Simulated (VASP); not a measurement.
# Ag (Fm-3m) in VASP: single point with r2SCAN

Aim: the single point of Ag with r2SCAN.

Everything below comes from runs of VASP 6.6.1. Logs are shortened: lines on timing, memory, paths and dates and some standing lists are left out, and cuts for length are marked.

## Step 1: The cell of the first run

Symmetry: Fm-3m, No. 225, cubic system. Conventional cell: a = 4.054 Å, b = 4.054 Å, c = 4.054 Å, α = 90.00°, β = 90.00°, γ = 90.00°. Within 3.8 Å of Ag (site symmetry m-3m) lie 12 Ag at 2.87 Å.

## Step 2: Single point, r2SCAN

POSCAR reads:

```
Ag
1.0
    0.0000000000      2.0271760675      2.0271760675
    2.0271760675      0.0000000000      2.0271760675
    2.0271760675      2.0271760675      0.0000000000
Ag
1
Direct
    0.0000000000      0.0000000000      0.0000000000
```

INCAR.step1 reads:

```
SYSTEM = Ag
ALGO     = Normal         ! electronic algorithm
EDIFF    = 1E-5           ! SCF threshold, eV
ENCUT    = 550            ! plane-wave cutoff, eV
GGA      = PE             ! functional
GGA_COMPAT= .False.      
ISMEAR   = 0              ! smearing method
LASPH    = .True.         ! aspherical terms in the spheres
LCHARG   = .False.        ! write CHGCAR
LREAL    = .False.        ! projectors in reciprocal space
LWAVE    = .True.         ! write WAVECAR
NBANDS   = 12             ! bands
NELM     = 120            ! most SCF steps
PREC     = Accurate       ! precision mode
SIGMA    = 0.1            ! smearing width, eV
```

INCAR.step2 reads:

```
SYSTEM = Ag
ALGO     = Normal         ! electronic algorithm
EDIFF    = 1E-6           ! SCF threshold, eV
ENCUT    = 550            ! plane-wave cutoff, eV
GGA_COMPAT= .False.      
ISIF     = 2              ! what is computed and relaxed
ISMEAR   = 0              ! smearing method
ISTART   = 1            
LASPH    = .True.         ! aspherical terms in the spheres
LCHARG   = .False.        ! write CHGCAR
LMIXTAU  = .True.       
LREAL    = .False.        ! projectors in reciprocal space
LWAVE    = .False.        ! write WAVECAR
METAGGA  = R2SCAN         ! meta-GGA
NBANDS   = 12             ! bands
NELM     = 120            ! most SCF steps
PREC     = Accurate       ! precision mode
SIGMA    = 0.1            ! smearing width, eV
```

KPOINTS reads:

```
k-points
0
Gamma
  18 18 18
  0 0 0
```

Potentials or basis: VASP PAW PBE potentials, release 64 (Ag).

Run with:

```bash
$ cat potpaw_PBE.64/Ag/POTCAR > POTCAR
$ cp INCAR.step1 INCAR
$ mpirun -np 1 vasp_std > vasp.out
$ cp INCAR.step2 INCAR
$ mpirun -np 1 vasp_std > vasp.out
```

OUTCAR:

```text
SYSTEM = Ag
   EDIFF = 1E-6
   ENCUT = 550
   ISIF = 2
   ISMEAR = 0
   ISTART = 1
   LASPH = .True.
   LREAL = .False.
   METAGGA = R2SCAN
   NELM = 120
   PREC = Accurate

 ion  position               nearest neighbor table
   1  0.000  0.000  0.000-

  LATTYP: Found a face centered cubic cell.
 ALAT       =     4.0543521350

  Lattice vectors:

 A1 = (   0.0000000000,   2.0271760675,   2.0271760675)
 A2 = (   2.0271760675,   0.0000000000,   2.0271760675)
 A3 = (   2.0271760675,   2.0271760675,   0.0000000000)

Analysis of symmetry for initial positions (statically):
=====================================================================
 Subroutine PRICEL returns:
 Original cell was already a primitive cell.

 Routine SETGRP: Setting up the symmetry group for a
 face centered cubic supercell.

 Subroutine GETGRP returns: Found 48 space group operations
 (whereof 48 operations were pure point group operations)
 out of a pool of 48 trial point group operations.

The static configuration has the point symmetry O_h .

Analysis of symmetry for dynamics (positions and initial velocities):
=====================================================================
 Subroutine PRICEL returns:
 Original cell was already a primitive cell.

 Routine SETGRP: Setting up the symmetry group for a
 face centered cubic supercell.

 Subroutine GETGRP returns: Found 48 space group operations
 (whereof 48 operations were pure point group operations)
 out of a pool of 48 trial point group operations.

The dynamic configuration has the point symmetry O_h .

 Subroutine INISYM returns: Found 48 space group operations
 (whereof 48 operations are pure point group operations),
 and found     1 'primitive' translations

----------------------------------------------------------------------------------------

                                     Primitive cell

  volume of cell :      16.6611

  direct lattice vectors                    reciprocal lattice vectors
     0.000000000  2.027176068  2.027176068    -0.246648531  0.246648531  0.246648531
     2.027176068  0.000000000  2.027176068     0.246648531 -0.246648531  0.246648531
     2.027176068  2.027176068  0.000000000     0.246648531  0.246648531 -0.246648531

  length of vectors
     2.866859888  2.866859888  2.866859888     0.427207788  0.427207788  0.427207788

  position of ions in fractional coordinates (direct lattice)
     0.000000000  0.000000000  0.000000000

  ion indices of the primitive-cell ions
   primitive index   ion index
                 1           1

----------------------------------------------------------------------------------------

 KPOINTS: k-points

Automatic generation of k-mesh.
 Grid dimensions read from file:
 generate k-points for:   18   18   18

 Generating k-lattice:

  Cartesian coordinates                     Fractional coordinates (reciprocal lattice)
    -0.013702696  0.013702696  0.013702696     0.055555556  0.000000000  0.000000000
     0.013702696 -0.013702696  0.013702696     0.000000000  0.055555556  0.000000000
     0.013702696  0.013702696 -0.013702696     0.000000000  0.000000000  0.055555556

  Length of vectors
     0.023733766  0.023733766  0.023733766

  Shift w.r.t. Gamma in fractional coordinates (k-lattice)
     0.000000000  0.000000000  0.000000000

 Subroutine IBZKPT returns following result:
 ===========================================

 Found    195 irreducible k-points:

 Following reciprocal coordinates:
            Coordinates               Weight
  0.000000  0.000000  0.000000      1.000000
  0.055556  0.000000  0.000000      8.000000
  0.111111  0.000000  0.000000      8.000000
  0.166667  0.000000  0.000000      8.000000
  0.222222  0.000000  0.000000      8.000000
  0.277778  0.000000  0.000000      8.000000
[... 16 lines left out ...]
 -0.277778  0.055556  0.000000     24.000000
 -0.222222  0.055556  0.000000     24.000000
 [... further k-points ...]
   k-points           NKPTS =    195   k-points in BZ     NKDIM =    195   number of bands    NBANDS=     12
   number of dos      NEDOS =    301   number of ions     NIONS =      1
   total plane-waves  NPLWV =  13824
   dimension x,y,z NGX =    24 NGY =   24 NGZ =   24
   dimension x,y,z NGXF=    48 NGYF=   48 NGZF=   48
   ions per type =               1
   NGX,Y,Z   is equivalent  to a cutoff of  13.92, 13.92, 13.92 a.u.
   NGXF,Y,Z  is equivalent  to a cutoff of  27.83, 27.83, 27.83 a.u.
 SYSTEM =  Ag
   PREC   = accura    normal or accurate (medium, high low for compatibility)
   ISTART =      1    job   : 0-new  1-cont  2-samecut
   ICHARG =      0    charge: 1-file 2-atom 10-const
   ISPIN  =      1    spin polarized calculation?
   LNONCOLLINEAR =      F non collinear calculations
   LSORBIT =      F    spin-orbit coupling
   LASPH  =      T    aspherical Exc in radial PAW
   ENCUT  =  550.0 eV  40.42 Ry    6.36 a.u.   5.48  5.48  5.48*2*pi/ulx,y,z
   NELM   =    120;   NELMIN=  2; NELMDL=  0     # of ELM steps
   EDIFF  = 0.1E-05   stopping-criterion for ELM
   LREAL  =      F    real-space projection
   EDIFFG = 0.1E-04   stopping-criterion for IOM
   NSW    =      0    number of steps for IOM
   IBRION =     -1    ionic relax: 0-MD 1-quasi-New 2-CG
   NFREE  =      0    steps in history (QN), initial steepest desc. (CG)
   ISIF   =      2    stress and relaxation
   ISYM   =      2    0-nonsym 1-usesym 2-fastsym
   POTIM  = 0.5000    time-step for ionic-motion
   TEBEG  =    0.0;   TEEND  =   0.0 temperature during run
   PSTRESS=    0.0 pullay stress
   NELECT =      11.0000    total number of electrons
   NUPDOWN=      -1.0000    fix difference up-down
   EMIN   =  10.00;   EMAX   =-10.00  energy-range for DOS
   EFERMI =   0.00;   METHOD = LEGACY
   ISMEAR =     0;   SIGMA  =   0.10  broadening in eV -4-tet -1-fermi 0-gaus
   EFERMI_NEDOS =   21; number of points for ismear=-14 and -15
   IALGO  =     38    algorithm
   IMIX   =      4    mixing-type and parameters
     AMIX     =   0.40;   BMIX     =  1.00
     AMIX_MAG =   1.60;   BMIX_MAG =  1.00
  volume/ion in A,a.u.               =      16.66       112.43
  Fermi-wavevector in a.u.,A,eV,Ry     =   1.425512  2.693827 27.648193  2.032085
  Thomas-Fermi vector in A             =   2.545888
   LORBIT       =      0    0 simple, 1 ext, 2 COOP (PROOUT), +10 PAW based schemes
   METAGGA = R2SCAN    functional components
   LHFCALC =     F    Hartree Fock is set to
   AEXX    =    0.0000 exact exchange contribution
   IVDW    =     0    specifies the selected vdW correction
   LEPSILON=     F    determine dielectric tensor
   LRPA    =     F    only Hartree local field effects (RPA)
 non-spin polarized calculation
 Gauss-broadening in eV      SIGMA  =   0.10
  energy-cutoff  :      550.00
  volume of cell :       16.66
 maximum number of plane-waves:       531
 NGX is ok and might be reduce to    24

 number of electron      11.0000001 magnetization

 Free energy of the ion-electron system (eV)
  ---------------------------------------------------
  ext. energy  EPLUGINS =         0.00000000
  ---------------------------------------------------
  free energy    TOTEN  =       -21.35176268 eV

  energy without entropy =      -21.35082216  energy(sigma->0) =      -21.35129242

 E-fermi :   8.7222     XC(G=0): -13.1308

 val. band max:        8.6853259762   @ k =   0.5000   0.1667   0.0556
 cond. band min:       8.8674739687   @ k =   0.5000   0.3333   0.1111
 fundamental gap:      0.1821479924
 Fermi energy:         8.7222209730

 k-point     1 :       0.0000    0.0000    0.0000
  band No.  band energies     occupation
      1       0.6160      2.00000
      2       3.5283      2.00000
      3       3.5283      2.00000
      4       3.5283      2.00000
      5       4.6178      2.00000
      6       4.6178      2.00000
      7      25.4656      0.00000
      8      29.3414      0.00000
      9      29.3414      0.00000
     10      29.3414      0.00000
     11      34.3526      0.00000
     12      35.5683      0.00000

 k-point     2 :       0.0556    0.0000    0.0000
  band No.  band energies     occupation
      1       0.7179      2.00000
      2       3.5044      2.00000
      3       3.5570      2.00000
      4       3.5570      2.00000
      5       4.6067      2.00000
      6       4.6067      2.00000
      7      25.4910      0.00000
      8      28.4611      0.00000
      9      29.3865      0.00000
     10      29.3865      0.00000
     11      34.5048      0.00000
     12      35.4504      0.00000

 k-point     3 :       0.1111    0.0000    0.0000
  band No.  band energies     occupation
      1       1.0112      2.00000
      2       3.4500      2.00000
      3       3.6317      2.00000
      4       3.6317      2.00000
      5       4.5849      2.00000
      6       4.5849      2.00000
      7      25.2712      0.00000
      8      26.9639      0.00000
      9      29.4981      0.00000
     10      29.4981      0.00000
     11      33.6474      0.00000
     12      35.0398      0.00000

 k-point     4 :       0.1667    0.0000    0.0000
  band No.  band energies     occupation
      1       1.4424      2.00000
      2       3.4314      2.00000
      3       3.7142      2.00000
      4       3.7142      2.00000
      5       4.5899      2.00000
      6       4.5899      2.00000
      7      23.7697      0.00000
      8      26.4452      0.00000
      9      29.6019      0.00000
     10      29.6019      0.00000
     11      32.8606      0.00000
     12      34.3239      0.00000

 k-point     5 :       0.2222    0.0000    0.0000
  band No.  band energies     occupation
      1       1.8579      2.00000
      2       3.6175      2.00000
      3       3.7483      2.00000
      4       3.7483      2.00000
      5       4.6744      2.00000
      6       4.6745      2.00000
      7      21.6163      0.00000
      8      26.2739      0.00000
      9      29.5695      0.00000
     10      29.5695      0.00000
     11      32.6528      0.00000
     12      33.5382      0.00000
[... 228 lines left out ...]
      1       1.9934      2.00000
      2       3.5238      2.00000
      3       3.5848      2.00000
      4       5.1570      2.00000
      5       5.2440      2.00000
      6       7.2083      2.00000
      7      14.5536      0.00000
      8      24.8079      0.00000
      9      26.9443      0.00000
     10      28.3225      0.00000
     11      32.7492      0.00000
     12      33.0596      0.00000

 k-point    22 :      -0.3333    0.0556    0.0000
  band No.  band energies     occupation
      1       2.0708      2.00000
      2       3.5965      2.00000
      3       3.6505      2.00000
      4       4.8520      2.00000
      5       5.0195      2.00000
      6       6.0829      2.00000
      7      16.5342      0.00000
      8      25.0871      0.00000
      9      27.2868      0.00000
     10      29.2940      0.00000
     11      32.5284      0.00000
     12      32.7171      0.00000

 k-point    23 :      -0.2778    0.0556    0.0000
  band No.  band energies     occupation
      1       2.1240      2.00000
      2       3.6663      2.00000
      3       3.7291      2.00000
      4       4.2807      2.00000
      5       4.7750      2.00000
      6       5.3474      2.00000
      7      18.6980      0.00000
      8      25.4313      0.00000
      9      27.8174      0.00000
     10      30.4109      0.00000
     11      32.1155      0.00000
     12      32.3275      0.00000

 k-point    24 :      -0.2222    0.0556    0.0000
  band No.  band energies     occupation
      1       2.0316      2.00000
      2       3.5766      2.00000
      3       3.7853      2.00000
      4       3.8285      2.00000
      5       4.5701      2.00000
      6       4.9709      2.00000
      7      20.9381      0.00000
      8      25.7560      0.00000
      9      28.3681      0.00000
     10      31.0827      0.00000
     11      31.6039      0.00000
     12      32.6650      0.00000

 [... further k-points ...]

------------------------ aborting loop because EDIFF is reached ----------------------------------------

  FORCE on cell =-STRESS in cart. coord.  units (eV):
  Direction    XX          YY          ZZ          XY          YZ          ZX
  --------------------------------------------------------------------------------------
  -------------------------------------------------------------------------------------
  Total        0.4554417      0.4554417      0.4554417     -0.0000000      0.0000000      0.0000000
  in kB       43.7964558     43.7964558     43.7964558     -0.0000000      0.0000000      0.0000000
  external PRESSURE =      43.7964558 kB  Pullay stress =       0.0000000 kB

 VOLUME and BASIS-vectors are now :
 -----------------------------------------------------------------------------
  energy-cutoff  :      550.00
  volume of cell :       16.66
      direct lattice vectors                 reciprocal lattice vectors
     0.000000000  2.027176068  2.027176068    -0.246648531  0.246648531  0.246648531
     2.027176068  0.000000000  2.027176068     0.246648531 -0.246648531  0.246648531
     2.027176068  2.027176068  0.000000000     0.246648531  0.246648531 -0.246648531

 POSITION                                       TOTAL-FORCE (eV/Angst)
 -----------------------------------------------------------------------------------
      0.00000      0.00000      0.00000         0.000000      0.000000      0.000000
 -----------------------------------------------------------------------------------
    total drift:                               -0.000000      0.000000     -0.000000

  FREE ENERGIE OF THE ION-ELECTRON SYSTEM (eV)
  ---------------------------------------------------
  free  energy   TOTEN  =       -21.3517626757 eV

  energy  without entropy=      -21.3508221590  energy(sigma->0) =      -21.35129242
```

Run time: 3.5 min. Hardware: 1 thread of Intel Xeon 8481C, shared host; peak memory 0.18 GiB.

Results:

```
Free energy            : -21.3518 eV
Pressure               : 4.4 GPa
Band gap on the k mesh : zero (an odd number of electrons rules out a gap without spin polarisation)
```

Caveat: the cell stands under pressure; the PAW data sets were made with another functional, which shifts forces and pressure a little.

The gap in the log of VASP goes by the Fermi energy; the results here count the filled bands.